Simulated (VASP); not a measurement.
# PbO2 in VASP: further runs, part 2 of 2

VASP 6.6.1. Earlier steps stand in the parts before.

## 4. Single point, PBEsol

Contents of INCAR:

```
SYSTEM = PbO2
PREC     = Accurate       ! precision mode
ENCUT    = 520            ! plane-wave cutoff, eV
EDIFF    = 1E-6           ! SCF threshold, eV
ISMEAR   = 1              ! smearing method
SIGMA    = 0.2            ! smearing width, eV
LREAL    = .FALSE.        ! projectors in reciprocal space
LASPH    = .TRUE.         ! aspherical terms in the spheres
NELM     = 120            ! most SCF steps
ALGO     = Normal         ! electronic algorithm
ISIF     = 2              ! what is computed and relaxed
LWAVE    = .FALSE.        ! write WAVECAR
LCHARG   = .TRUE.         ! write CHGCAR
LDIPOL   = .TRUE.       
IDIPOL   = 3            
DIPOL    = 0.5 0.5 0.309
GGA      = PS             ! functional
LELF     = .TRUE.         ! ELF
LVHAR    = .TRUE.       
LVACPOTAV= .TRUE.       
NBANDS   = 20             ! bands
GGA_COMPAT= .FALSE.      
NELMDL   = -8
```

Contents of KPOINTS:

```
regular mesh
0
G
  6 6 1
  0 0 0
```

Contents of POSCAR:

```
PbO2
1.0
    3.2266568574      0.0000000000      0.0000000000
   -1.6133284287      2.7943668078      0.0000000000
    0.0000000000      0.0000000000     29.1605373616
Pb O
1 2
Direct
    0.3333333333      0.6666666667      0.3086362877
    0.6666666667      0.3333333333      0.3521443905
    0.6666666667      0.3333333333      0.2651281850
```

Potentials or basis: VASP PAW PBE potentials, release 64 (Pb_d, O).

Started as:

```console
> cat potpaw_PBE.64/Pb_d/POTCAR potpaw_PBE.64/O/POTCAR > POTCAR
> mpirun -np 1 vasp_std > vasp.out
```

OUTCAR:

```text
SYSTEM = PbO2
   PREC = Accurate
   ENCUT = 520
   EDIFF = 1E-6
   ISMEAR = 1
   LREAL = .FALSE.
   LASPH = .TRUE.
   NELM = 120
   ISIF = 2
   GGA = PS
   NELMDL = -8

 ion  position               nearest neighbor table
   1  0.333  0.667  0.309-   3 2.25   3 2.25   3 2.25   2 2.25   2 2.25   2 2.25
   2  0.667  0.333  0.352-   1 2.25   1 2.25   1 2.25
   3  0.667  0.333  0.265-   1 2.25   1 2.25   1 2.25

  LATTYP: Found a hexagonal cell.
 ALAT       =     3.2266568574
 C/A-ratio  =     9.0373840945

  Lattice vectors:

 A1 = (   3.2266568574,   0.0000000000,   0.0000000000)
 A2 = (  -1.6133284287,   2.7943668078,   0.0000000000)
 A3 = (   0.0000000000,   0.0000000000,  29.1605373616)

Analysis of symmetry for initial positions (statically):
=====================================================================
 Subroutine PRICEL returns:
 Original cell was already a primitive cell.

 Routine SETGRP: Setting up the symmetry group for a
 hexagonal supercell.

 Subroutine GETGRP returns: Found 12 space group operations
 (whereof  6 operations were pure point group operations)
 out of a pool of 24 trial point group operations.

The static configuration has the point symmetry C_3v.
 The point group associated with its full space group is D_3h.

Analysis of symmetry for dynamics (positions and initial velocities):
=====================================================================
 Subroutine PRICEL returns:
 Original cell was already a primitive cell.

 Routine SETGRP: Setting up the symmetry group for a
 hexagonal supercell.

 Subroutine GETGRP returns: Found 12 space group operations
 (whereof  6 operations were pure point group operations)
 out of a pool of 24 trial point group operations.

The dynamic configuration has the point symmetry C_3v.
 The point group associated with its full space group is D_3h.

 Subroutine INISYM returns: Found 12 space group operations
 (whereof  6 operations are pure point group operations),
 and found     1 'primitive' translations

----------------------------------------------------------------------------------------

[... 103 lines left out ...]
   AEXX    =    0.0000 exact exchange contribution
   IVDW    =     0    specifies the selected vdW correction
   LEPSILON=     F    determine dielectric tensor
   LRPA    =     F    only Hartree local field effects (RPA)
 non-spin polarized calculation
 Methfessel and Paxton  Order N= 1 SIGMA  =   0.20
  energy-cutoff  :      520.00
  volume of cell :      262.92
 maximum number of plane-waves:      7158
 NGX is ok and might be reduce to    24
   NGX = 11   NGY = 11   NGZ =109

 dipolmoment           0.000000      0.000000      0.000000 electrons x Angstroem

 number of electron      26.0000002 magnetization

 dipolmoment           0.000000      0.000000     -0.000001 electrons x Angstroem

 Free energy of the ion-electron system (eV)
  ---------------------------------------------------
  ext. energy  EPLUGINS =         0.00000000
  ---------------------------------------------------
  free energy    TOTEN  =       -15.57816484 eV

  energy without entropy =      -15.58068325  energy(sigma->0) =      -15.57900431

 E-fermi :  -6.2502     XC(G=0):  -2.0964

 val. band max:       -6.3212389539   @ k =   0.0000   0.0000   0.0000
 cond. band min:      -5.3242839092   @ k =   0.1667  -0.0000   0.0000
 fundamental gap:      0.9969550447
 Fermi energy:        -6.2502174801

 k-point     1 :       0.0000    0.0000    0.0000
  band No.  band energies     occupation
      1     -24.5307      2.00000
      2     -22.7400      2.00000
      3     -22.2644      2.00000
      4     -22.2644      2.00000
      5     -22.0098      2.00000
      6     -21.7823      2.00000
[... 150 lines left out ...]
     19       6.4939      0.00000
     20       6.7390      0.00000

------------------------ aborting loop because EDIFF is reached ----------------------------------------

 vacuum level on the upper side and lower side of the slab       (xc-potential included)        -0.125        -0.123

  FORCE on cell =-STRESS in cart. coord.  units (eV):
  Direction    XX          YY          ZZ          XY          YZ          ZX
  --------------------------------------------------------------------------------------
  -------------------------------------------------------------------------------------
  Total        0.2316189      0.2316189      0.2209848      0.0000000      0.0000000      0.0000000
  in kB        1.4114087      1.4114087      1.3466081      0.0000000      0.0000000      0.0000000
  external PRESSURE =       1.3898085 kB  Pullay stress =       0.0000000 kB

 VOLUME and BASIS-vectors are now :
 -----------------------------------------------------------------------------
  energy-cutoff  :      520.00
  volume of cell :      262.92
      direct lattice vectors                 reciprocal lattice vectors
     3.226656857  0.000000000  0.000000000     0.309918298  0.178931413  0.000000000
    -1.613328429  2.794366808  0.000000000     0.000000000  0.357862825  0.000000000
     0.000000000  0.000000000 29.160537362     0.000000000  0.000000000  0.034292921

 POSITION                                       TOTAL-FORCE (eV/Angst)
 -----------------------------------------------------------------------------------
     -0.00000      1.86291      9.00000        -0.000000      0.000000      0.000000
      1.61333      0.93146     10.26872         0.000000      0.000000      0.112666
      1.61333      0.93146      7.73128         0.000000      0.000000     -0.112666
 -----------------------------------------------------------------------------------
    total drift:                               -0.000000     -0.000000     -0.000182

  FREE ENERGIE OF THE ION-ELECTRON SYSTEM (eV)
  ---------------------------------------------------
  free  energy   TOTEN  =       -15.5781648376 eV

  energy  without entropy=      -15.5806832481  energy(sigma->0) =      -15.57900431

 vacuum level on the upper side and lower side of the slab         2.039         2.039
```

stdout:

```text
POSCAR found type information on POSCAR PbO
 POSCAR found :  2 types and       3 ions
 scaLAPACK will be used
 -----------------------------------------------------------------------------
|                                                                             |
|                                                                             |
|     You enforced a specific xc type in the INCAR file but a different       |
|     I HOPE YOU KNOW WHAT YOU ARE DOING!                                     |
|                                                                             |
 -----------------------------------------------------------------------------

 LDA part: xc-table for (Slater+PW92), standard interpolation
 POSCAR, INCAR and KPOINTS ok, starting setup
 FFT: planning ... GRIDC
 FFT: planning ... GRID_SOFT
 FFT: planning ... GRID
 WAVECAR not read
 entering main loop
```

Wall time 31 s (1 thread of Intel Xeon 6975P-C (Granite Rapids), shared host); peak memory 0.35 GiB.

Results:

```yaml
Free_energy: -15.5782 eV
Largest_force: 0.113 eV/Å
Work_function_of_the_upper_face: 8.29 eV
Work_function_of_the_lower_face: 8.29 eV
```

Forces on the atoms (eV/Å):
```
Pb   0.000  0.000  0.000
O    0.000  0.000  0.113
O    0.000  0.000 -0.113
```

Caveat: the k points lie up to 0.37 Å⁻¹ apart; the PAW data sets were made with another functional, which shifts forces and pressure a little; spin-orbit coupling is left out, which moves the levels of the heavy elements.

## 5. Single point, PBEsol

Contents of INCAR:

```
PREC = Accurate
ENCUT = 520
EDIFF = 1E-6
ISMEAR = -1
SIGMA = 0.02
LREAL = F
LASPH = T
NELM = 120
ALGO = Normal
ISIF = 2
LWAVE = F
LCHARG = T
LDIPOL = T
IDIPOL = 3
DIPOL = 0.5 0.5 0.309
GGA = PS
LELF = T
LVHAR = T
LVACPOTAV = T
NBANDS = 20
GGA_COMPAT = F
NELMDL = -8
```

Contents of KPOINTS:

```
Automatic mesh
0
Gamma
  6 6 1
```

POSCAR is that of step 4.

Started as:

```console
> cat potpaw_PBE.64/Pb_d/POTCAR potpaw_PBE.64/O/POTCAR > POTCAR
> mpirun -np 1 vasp_std > vasp.out
```

It took 26 s on 1 thread of Intel Xeon 6975P-C (Granite Rapids), shared host; peak memory 0.35 GiB.

The run converged. Its results:

```
Free energy                     : -15.5816 eV
Largest force                   : 0.124 eV/Å
Work function of the upper face : 8.34 eV
Work function of the lower face : 8.34 eV
```

Forces on the atoms (eV/Å):
```
Pb   0.000  0.000  0.000
O    0.000  0.000  0.124
O    0.000  0.000 -0.124
```

Levels at points of the mesh, in eV from the Fermi level:
```tsv
k point	band 10	band 11	band 12	band 13	band 14	band 15	band 16	band 17
(0.00, 0.00, 0.00)	-1.14	-0.78	-0.78	-0.66	-0.02	5.26	8.05	8.28
(0.50, 0.00, 0.00)	-3.17	-2.44	-0.73	-0.08	2.17	4.54	8.98	10.10
```

Caveat: the k points lie up to 0.37 Å⁻¹ apart; the PAW data sets were made with another functional, which shifts forces and pressure a little; spin-orbit coupling is left out, which moves the levels of the heavy elements.

## 6. Single point, PBEsol, collinear spin, ferromagnetic start

Contents of INCAR:

```
PREC = Accurate
ENCUT = 520
EDIFF = 1E-6
ISMEAR = -1
SIGMA = 0.02
LREAL = False
LASPH = True
NELM = 200
ALGO = Normal
ISIF = 2
LWAVE = False
LCHARG = False
ISPIN = 2
MAGMOM = 0 0.02 0.02
LORBIT = 11
LDIPOL = True
IDIPOL = 3
DIPOL = 0.5 0.5 0.309
GGA = PS
NBANDS = 24
GGA_COMPAT = False
NELMDL = -8
```

KPOINTS is that of step 5.

POSCAR is that of step 5.

Potentials or basis: VASP PAW PBE potentials, release 64 (Pb_d, O).

Started as:

```console
> cat potpaw_PBE.64/Pb_d/POTCAR potpaw_PBE.64/O/POTCAR > POTCAR
> mpirun -np 1 vasp_std > vasp.out
```

OUTCAR:

```text
PREC = Accurate
   ENCUT = 520
   EDIFF = 1E-6
   ISMEAR = -1
   LREAL = False
   LASPH = True
   NELM = 200
   ISIF = 2
   ISPIN = 2
   LORBIT = 11
   GGA = PS
   NELMDL = -8

 ion  position               nearest neighbor table
   1  0.333  0.667  0.309-   3 2.25   3 2.25   3 2.25   2 2.25   2 2.25   2 2.25
   2  0.667  0.333  0.352-   1 2.25   1 2.25   1 2.25
   3  0.667  0.333  0.265-   1 2.25   1 2.25   1 2.25

  LATTYP: Found a hexagonal cell.
 ALAT       =     3.2266568574
 C/A-ratio  =     9.0373840945

  Lattice vectors:

 A1 = (   3.2266568574,   0.0000000000,   0.0000000000)
 A2 = (  -1.6133284287,   2.7943668078,   0.0000000000)
 A3 = (   0.0000000000,   0.0000000000,  29.1605373616)

Analysis of symmetry for initial positions (statically):
=====================================================================
 Subroutine PRICEL returns:
 Original cell was already a primitive cell.

 Routine SETGRP: Setting up the symmetry group for a
 hexagonal supercell.

 Subroutine GETGRP returns: Found 12 space group operations
 (whereof  6 operations were pure point group operations)
 out of a pool of 24 trial point group operations.

The static configuration has the point symmetry C_3v.
 The point group associated with its full space group is D_3h.

Analysis of symmetry for dynamics (positions and initial velocities):
=====================================================================
 Subroutine PRICEL returns:
 Original cell was already a primitive cell.

 Routine SETGRP: Setting up the symmetry group for a
 hexagonal supercell.

 Subroutine GETGRP returns: Found 12 space group operations
 (whereof  6 operations were pure point group operations)
 out of a pool of 24 trial point group operations.

The dynamic configuration has the point symmetry C_3v.
 The point group associated with its full space group is D_3h.

Analysis of structural, dynamic, and magnetic symmetry:
[... 147 lines left out ...]

 E-fermi :  -6.2846     XC(G=0):  -2.0733

 val. band max:       -6.2903369904   @ k =   0.3333   0.3333   0.0000
 cond. band min:      -5.3425056973   @ k =   0.1667  -0.0000   0.0000
 fundamental gap:      0.9478312931
 Fermi energy:        -6.2846135708

 spin component 1

 k-point     1 :       0.0000    0.0000    0.0000
  band No.  band energies     occupation
      1     -24.5434      1.00000
      2     -22.7565      1.00000
      3     -22.2629      1.00000
      4     -22.2629      1.00000
      5     -22.0091      1.00000
      6     -21.7810      1.00000
[... 178 lines left out ...]
     23       8.1919      0.00000
     24       8.3691      0.00000
 Fermi energy:        -6.2846135708

 spin component 2

 k-point     1 :       0.0000    0.0000    0.0000
  band No.  band energies     occupation
      1     -24.5149      1.00000
      2     -22.7203      1.00000
      3     -22.2629      1.00000
      4     -22.2629      1.00000
      5     -22.0075      1.00000
      6     -21.7807      1.00000
[... 178 lines left out ...]
     23       8.1728      0.00000
     24       8.3394      0.00000

------------------------ aborting loop because EDIFF is reached ----------------------------------------

 vacuum level on the upper side and lower side of the slab       (xc-potential included)         0.001         0.001

  FORCE on cell =-STRESS in cart. coord.  units (eV):
  Direction    XX          YY          ZZ          XY          YZ          ZX
  --------------------------------------------------------------------------------------
  -------------------------------------------------------------------------------------
  Total        0.2398902      0.2398902      0.2199445      0.0000000      0.0000000      0.0000000
  in kB        1.4618118      1.4618118      1.3402692      0.0000000      0.0000000      0.0000000
  external PRESSURE =       1.4212976 kB  Pullay stress =       0.0000000 kB

 VOLUME and BASIS-vectors are now :
 -----------------------------------------------------------------------------
  energy-cutoff  :      520.00
  volume of cell :      262.92
      direct lattice vectors                 reciprocal lattice vectors
     3.226656857  0.000000000  0.000000000     0.309918298  0.178931413  0.000000000
    -1.613328429  2.794366808  0.000000000     0.000000000  0.357862825  0.000000000
     0.000000000  0.000000000 29.160537362     0.000000000  0.000000000  0.034292921

 POSITION                                       TOTAL-FORCE (eV/Angst)
 -----------------------------------------------------------------------------------
     -0.00000      1.86291      9.00000        -0.000000      0.000000     -0.000000
      1.61333      0.93146     10.26872        -0.000000     -0.000000      0.112467
      1.61333      0.93146      7.73128         0.000000      0.000000     -0.112467
 -----------------------------------------------------------------------------------
    total drift:                               -0.000000     -0.000000     -0.000171

  FREE ENERGIE OF THE ION-ELECTRON SYSTEM (eV)
  ---------------------------------------------------
  free  energy   TOTEN  =       -15.5818513789 eV

  energy  without entropy=      -15.5789665384  energy(sigma->0) =      -15.58040896

 vacuum level on the upper side and lower side of the slab         2.039         2.039

 total charge

# of ion       s       p       d       tot
------------------------------------------
    1        1.109   0.802   9.981  11.892
    2        1.597   3.268   0.000   4.866
    3        1.597   3.268   0.000   4.866
--------------------------------------------------
tot          4.303   7.339   9.981  21.623

 magnetization (x)

# of ion       s       p       d       tot
------------------------------------------
    1        0.000  -0.002   0.000  -0.001
    2        0.000   0.020   0.000   0.021
    3        0.000   0.020   0.000   0.021
--------------------------------------------------
tot          0.001   0.039   0.000   0.040
```

OSZICAR:

```text
N       E                     dE             d eps       ncg     rms          rms(c)
DAV:   1     0.265641078166E+03    0.26564E+03   -0.10263E+04   696   0.813E+02
DAV:   2     0.154899411119E+02   -0.25015E+03   -0.23421E+03   904   0.243E+02
[... 23 lines left out ...]
DAV:  26    -0.155818005286E+02   -0.56460E-04   -0.73566E-08   672   0.991E-04    0.668E-04
DAV:  27    -0.155818381260E+02   -0.37597E-04   -0.56590E-08   680   0.757E-04    0.272E-04
DAV:  28    -0.155818461718E+02   -0.80458E-05   -0.97727E-09   696   0.420E-04    0.109E-04
DAV:  29    -0.155818485994E+02   -0.24276E-05   -0.29976E-09   648   0.229E-04    0.732E-05
DAV:  30    -0.155818509871E+02   -0.23877E-05   -0.66341E-09   592   0.283E-04    0.497E-05
DAV:  31    -0.155818513789E+02   -0.39182E-06   -0.70468E-10   672   0.141E-04
   1 F= -.15581851E+02 E0= -.15580409E+02  d E =-.288484E-02  mag=     0.0505
```

stdout:

```text
POSCAR found type information on POSCAR PbO
 POSCAR found :  2 types and       3 ions
 scaLAPACK will be used
 -----------------------------------------------------------------------------
|                                                                             |
|                                                                             |
|     You enforced a specific xc type in the INCAR file but a different       |
|     I HOPE YOU KNOW WHAT YOU ARE DOING!                                     |
|                                                                             |
 -----------------------------------------------------------------------------

 LDA part: xc-table for (Slater+PW92), standard interpolation
 POSCAR, INCAR and KPOINTS ok, starting setup
 FFT: planning ... GRIDC
 FFT: planning ... GRID_SOFT
 FFT: planning ... GRID
 WAVECAR not read
 entering main loop
```

Run time: 84 s. Hardware: 1 thread of Intel Xeon 6975P-C (Granite Rapids), shared host; peak memory 0.48 GiB.

What came out:

```
Free energy                                           : -15.5819 eV
Largest force                                         : 0.112 eV/Å
Net moment                                            : 0.05 μB per cell
Site moments                                          : Pb -0.00; O +0.02 μB
Valence electrons inside the program's atomic spheres : Pb 11.89; O 4.87
```

Forces in eV/Å, atoms in the order of the input:
```
Pb   0.000  0.000  0.000
O    0.000  0.000  0.112
O    0.000  0.000 -0.112
```

Caveat: the k points lie up to 0.37 Å⁻¹ apart; the PAW data sets were made with another functional, which shifts forces and pressure a little; spin-orbit coupling is left out, which moves the levels of the heavy elements.

## 7. Overview

```tsv
level	spin	smearing	largest force (eV/Å)	work function (eV)
PBEsol+D3(BJ)	off	fermi-dirac 0.02 eV	0.11	8.34
PBEsol	off	methfessel-paxton 0.5 eV	0.10	8.12
PBEsol	off	methfessel-paxton 0.2 eV	0.11	8.29
PBEsol	off	fermi-dirac 0.02 eV	0.12	8.34
PBEsol	collinear, ferromagnetic start	fermi-dirac 0.02 eV	0.11	-
```

Alike in all rows: task single point; potentials or basis VASP PAW PBE potentials, release 64 (Pb_d, O); cell as given; k mesh 6 × 6 × 1; cutoff (eV) 520.

Caveats: all runs use coarse meshes; the PAW data sets were made with another functional, which shifts forces and pressure a little; spin-orbit coupling is left out, which moves the levels of the heavy elements.

Total energies depend on the potentials used, so only differences within one code and one set of settings carry meaning.
